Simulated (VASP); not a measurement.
# Mg64O64F (a cell with a defect) in VASP: a series of runs, part 3 of 3

VASP 6.6.1. The steps go on from the part before.

### Step 5. Single point, PBE

Contents of INCAR:

```
PREC = Accurate
ENCUT = 520
EDIFF = 1E-6
ISMEAR = -1
SIGMA = 0.01
LREAL = Auto
LASPH = T
NELM = 60
ALGO = Normal
ISIF = 2
LWAVE = F
LCHARG = T
GGA = PE
LELF = T
LVHAR = T
NBANDS = 330
NELECT = 520.0
```

Contents of KPOINTS:

```
Automatic mesh
0
Gamma
  1 1 1
```

Contents of POSCAR:

```
Mg64O64F
1.0
    0.0000000000      8.5087624600      8.5087624600
    8.5087624600      0.0000000000      8.5087624600
    8.5087624600      8.5087624600      0.0000000000
Mg O F
64 64 1
Direct
    0.0012326704      0.0001812837     -0.0008692803
    0.0012337282      0.0001785806      0.2493733384
    0.0007859545      0.0005742903      0.4985753827
    0.0007849555      0.0005774048      0.7499830945
    0.0019659733      0.2460952471      0.0009261041
    0.0007811947      0.2493831518      0.2497654635
[... 121 lines left out ...]
    0.8747813839      0.8767455943      0.8744065938
    0.0629056814      0.5629041265      0.8120568100
```

Potentials or basis: VASP PAW PBE potentials, release 64 (Mg, O, F).

Launch:

```console
$ cat potpaw_PBE.64/Mg/POTCAR potpaw_PBE.64/O/POTCAR potpaw_PBE.64/F/POTCAR > POTCAR
$ mpirun -np 1 vasp_gam > vasp.out
```

OUTCAR:

```text
PREC = Accurate
   ENCUT = 520
   EDIFF = 1E-6
   ISMEAR = -1
   LREAL = Auto
   LASPH = T
   NELM = 60
   ISIF = 2
   GGA = PE
   NELECT = 520.0

 ion  position               nearest neighbor table
   1  0.001  0.000  0.999-  80 2.08  68 2.08  77 2.12 113 2.13 125 2.13 116 2.14  13 2.97   5 2.97
                            20 2.99   4 3.00   8 3.00  17 3.00  29 3.00   2 3.01  14 3.01  53 3.01
   2  0.001  0.000  0.249-  78 2.08  65 2.08  77 2.12 126 2.13 113 2.13 114 2.14   5 2.97  15 2.97
[... 761 lines left out ...]
  Total       19.7140466     19.7004871     19.6906821      0.0099399      0.0020119      0.0030447
  in kB       25.6364076     25.6187745     25.6060240      0.0129260      0.0026163      0.0039593
  external PRESSURE =      25.6204020 kB  Pullay stress =       0.0000000 kB

 VOLUME and BASIS-vectors are now :
 -----------------------------------------------------------------------------
  energy-cutoff  :      520.00
  volume of cell :     1232.05
      direct lattice vectors                 reciprocal lattice vectors
     0.000000000  8.508762460  8.508762460    -0.058762952  0.058762952  0.058762952
     8.508762460  0.000000000  8.508762460     0.058762952 -0.058762952  0.058762952
     8.508762460  8.508762460  0.000000000     0.058762952  0.058762952 -0.058762952

 POSITION                                       TOTAL-FORCE (eV/Angst)
 -----------------------------------------------------------------------------------
      8.50291      8.51185      0.01203        -0.005522      0.001358      0.007003
      2.12338      2.13236      0.01202        -0.000152      0.004229      0.005009
      4.24715      4.24895      0.01157        -0.003964      0.000580     -0.000311
      6.38634      6.38811      0.01159        -0.000308      0.003696     -0.000848
      2.10185      0.02461      2.11069        -0.001905     -0.000005      0.005768
      4.24714      2.13184      2.12859        -0.002782     -0.001680      0.000499
[... 121 lines left out ...]
     14.90014     14.88343     14.90333         0.011763     -0.001245      0.002275
     11.69922      7.44485      5.32487        -0.001535     -0.001398     -0.000704
 -----------------------------------------------------------------------------------
    total drift:                               -0.002024     -0.002970      0.005905

  FREE ENERGIE OF THE ION-ELECTRON SYSTEM (eV)
  ---------------------------------------------------
  free  energy   TOTEN  =      -757.0400783558 eV

  energy  without entropy=     -757.0400783558  energy(sigma->0) =     -757.04007836
```

stdout:

```text
POSCAR found type information on POSCAR MgO F
 POSCAR found :  3 types and     129 ions
 scaLAPACK will be used
 LDA part: xc-table for (Slater+PW92), standard interpolation
 POSCAR, INCAR and KPOINTS ok, starting setup
 FFT: planning ... GRIDC
 FFT: planning ... GRID_SOFT
 FFT: planning ... GRID
 WAVECAR not read
 entering main loop
 the old and the new charge density differ
 old charge density:   519.00000 new  519.99998
    0.585E+01
```

Wall time 35 min (1 thread of AMD EPYC (Zen 3), shared host); peak memory 1.4 GiB.

Results:

| Item | Value |
| --- | --- |
| Free energy | -757.0401 eV |
| Largest force | 0.022 eV/Å |

Forces on the atoms (eV/Å):
```
Mg  -0.006  0.001  0.007
Mg   0.000  0.004  0.005
Mg  -0.004  0.001  0.000
Mg   0.000  0.004 -0.001
Mg  -0.002  0.000  0.006
Mg  -0.003 -0.002  0.000
Mg   0.000  0.000  0.000
Mg   0.001  0.002  0.000
Mg  -0.012 -0.012  0.012
Mg  -0.001  0.000  0.003
Mg   0.001  0.001  0.005
Mg   0.012  0.012  0.011
Mg  -0.005  0.001  0.001
Mg  -0.005  0.005  0.000
Mg  -0.001  0.006  0.000
Mg  -0.013  0.013 -0.012
Mg   0.002 -0.002  0.002
Mg   0.000 -0.005 -0.005
Mg   0.004 -0.003 -0.003
Mg   0.004  0.001 -0.006
Mg  -0.001 -0.006 -0.001
Mg   0.003 -0.003 -0.003
Mg   0.003 -0.003 -0.004
Mg   0.006  0.001 -0.001
Mg   0.001 -0.005  0.001
Mg   0.005 -0.005  0.000
Mg   0.006  0.000  0.000
Mg   0.013 -0.013 -0.013
Mg  -0.003 -0.003 -0.003
Mg   0.002  0.002 -0.001
Mg   0.000  0.000 -0.005
Mg   0.002  0.002 -0.005
Mg  -0.006 -0.006 -0.001
Mg   0.000  0.000  0.000
Mg   0.000 -0.001  0.002
Mg   0.005  0.005 -0.001
Mg  -0.003 -0.003  0.002
Mg  -0.001  0.000 -0.001
Mg   0.003  0.004  0.002
Mg   0.001 -0.002 -0.004
Mg   0.001 -0.005  0.007
Mg   0.004  0.000  0.005
Mg   0.001 -0.004  0.000
Mg   0.004  0.000 -0.001
Mg  -0.002  0.002  0.002
Mg  -0.005  0.000 -0.005
Mg  -0.003  0.004 -0.003
Mg   0.001  0.004 -0.006
Mg  -0.003 -0.003  0.002
Mg   0.000 -0.001 -0.002
Mg   0.004  0.003  0.002
Mg  -0.002  0.001 -0.004
Mg  -0.003 -0.003  0.002
Mg   0.003  0.004  0.003
Mg   0.000  0.000 -0.001
Mg   0.000  0.000  0.000
Mg   0.000 -0.002  0.006
Mg  -0.002 -0.003  0.001
Mg   0.000  0.000  0.000
Mg   0.002  0.001  0.000
Mg  -0.006 -0.001 -0.001
Mg  -0.003  0.003 -0.003
Mg  -0.003  0.003 -0.004
Mg   0.001  0.006 -0.001
O   -0.003  0.000 -0.002
O    0.000  0.002  0.005
O   -0.003 -0.002  0.004
O   -0.003  0.000 -0.002
O    0.002  0.013 -0.001
O   -0.006  0.002  0.001
O   -0.008  0.004 -0.001
O    0.004 -0.007  0.005
O    0.000  0.000  0.003
O   -0.002 -0.002 -0.003
O    0.003  0.003 -0.006
O   -0.005 -0.006 -0.004
O    0.003  0.001 -0.001
O    0.000 -0.001 -0.001
O    0.000  0.002  0.008
O    0.000 -0.001  0.005
O    0.005  0.000  0.000
O    0.000 -0.003  0.001
O    0.004  0.000  0.000
O   -0.003  0.002  0.000
O    0.000  0.002 -0.004
O    0.000  0.000  0.000
O   -0.008  0.000  0.001
O   -0.001  0.011  0.002
O    0.001  0.003 -0.001
O   -0.001  0.000 -0.001
O    0.002  0.000  0.008
O   -0.001  0.000  0.005
O    0.004  0.003  0.002
O    0.000  0.000  0.002
O    0.001  0.001  0.002
O   -0.002 -0.002  0.000
O    0.001  0.001 -0.002
O   -0.002 -0.002  0.003
O   -0.003 -0.003  0.001
O    0.002  0.002  0.002
O    0.001  0.005 -0.001
O   -0.006 -0.001 -0.001
O    0.000  0.005  0.001
O   -0.003  0.002 -0.002
O    0.000 -0.003 -0.002
O    0.002  0.000  0.005
O   -0.001 -0.003  0.004
O    0.000 -0.004 -0.001
O    0.000  0.005  0.000
O   -0.003  0.000  0.001
O    0.000  0.004  0.001
O    0.001 -0.003  0.000
O    0.005  0.001 -0.001
O   -0.001 -0.006 -0.001
O    0.005  0.000  0.001
O    0.002 -0.003 -0.002
O    0.000  0.000 -0.013
O    0.001  0.001 -0.001
O    0.000  0.000 -0.003
O   -0.003 -0.003 -0.011
O    0.013  0.001 -0.001
O    0.002 -0.006  0.001
O    0.004 -0.008 -0.001
O   -0.007  0.004  0.005
O    0.002  0.000 -0.004
O    0.000  0.000 -0.001
O    0.000 -0.008  0.001
O    0.012 -0.001  0.002
F   -0.002 -0.001 -0.001
```

Caveat: the k points lie up to 0.64 Å⁻¹ apart; the cell carries a net charge on a neutralising background, which shifts energy and pressure; the cell is charged against a uniform background, so pressure and absolute levels hang on convention.
